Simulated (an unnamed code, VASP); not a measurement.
**One calculation of WC, two programs**

Contents of INCAR:

```
SYSTEM = WC
ALGO = Normal
EDIFF = 1E-6
ENCUT = 520
GGA = PS
ISIF = 2
ISMEAR = 0
LASPH = .True.
LCHARG = .False.
LREAL = .False.
LWAVE = .False.
NBANDS = 16
NELM = 100
PREC = Accurate
SIGMA = 0.15
```

KPOINTS

```
k-points
0
Gamma
  18 18 16
  0 0 0
```

File POSCAR:

```
WC
1.0
    2.8859989288      0.0000000000      0.0000000000
   -1.4429994644      2.5244674669      0.0000000000
    0.0000000000      0.0000000000      2.8290000000
W C
1 1
Direct
    0.0000000000      0.0000000000      0.0000000000
    0.6666666667      0.3333333333      0.5000000000
```

Input for the unnamed code:

```yaml
crystal:
  lattice:
    - [2.8859989288, 0.0, 0.0]
    - [-1.4429994644, 2.5244674669, 0.0]
    - [0.0, 0.0, 2.829]
  atoms:
    - { symbol: W, position: [0.0, 0.0, 0.0] }
    - { symbol: C, position: [0.6666666667, 0.3333333333, 0.5] }
basis:
  ecutwfc: 420
kpoints:
  mp_grid: { grid: [18, 18, 16] }
hamiltonian:
  xc: pbesol
scf:
  occupations: { method: gaussian, width: 0.15 }
output:
  forces: true
  stress: true
  eigenvalues: true
```

Change from the starting cell: strain -0.0050 x Voigt [1, -1, 0, 0, 0, 0], atoms carried along.

Alike in both runs: task single point; functional PBEsol; k mesh 18 × 18 × 16; occupations gaussian, width 0.15 eV; no spin polarisation.

|  | VASP | unnamed code |
| --- | --- | --- |
| version | VASP 6.6.1 | unnamed code |
| potentials or method | VASP PAW PBE potentials, release 64 (W_sv, C) | scalar-relativistic, plane waves, PAW |
| plane-wave cutoff (eV) | 520 | 420 |
| valence electrons in the cell | 18 | 18 |

The unnamed code gave:

- gap on the k mesh at the Fermi level (eV): none
- pressure (GPa): -0.7
- traceless stress, the component that is largest in VASP (GPa): -2.57
- rms of the force components (eV/Å): 0.033

Question: Estimate VASP's values.

Answer: gap on the k mesh at the Fermi level (eV): none; pressure (GPa): 0.6; traceless stress, the component that is largest in VASP (GPa): -2.70; rms of the force components (eV/Å): 0.034.

VASP's potentials were made for PBE, not for PBEsol. Atom by atom the forces differ by 0.001 eV/Å (rms over components). A gap of «none» marks a metal or a gap that the smearing closes.

Spin-orbit coupling is off throughout.

Time and hardware:

|  | unnamed code | VASP |
| --- | --- | --- |
| wall time | 20 s | not given |
| run on | 1 thread | 1 core |
| processor | Arm Neoverse V1 | Intel Xeon Platinum 8488C (Sapphire Rapids) |
| launch command | `dft run input.yaml --threads 1 --pin off --max-ram 2560MiB --backend cpu --events-out ev --progress --plain --runs-dir out` | `mpirun -np 1 vasp_std > vasp.out` |

Each time is that of a single run on a shared host, so it is rough. A time includes anything else that the run computed. The unnamed code was a development build.
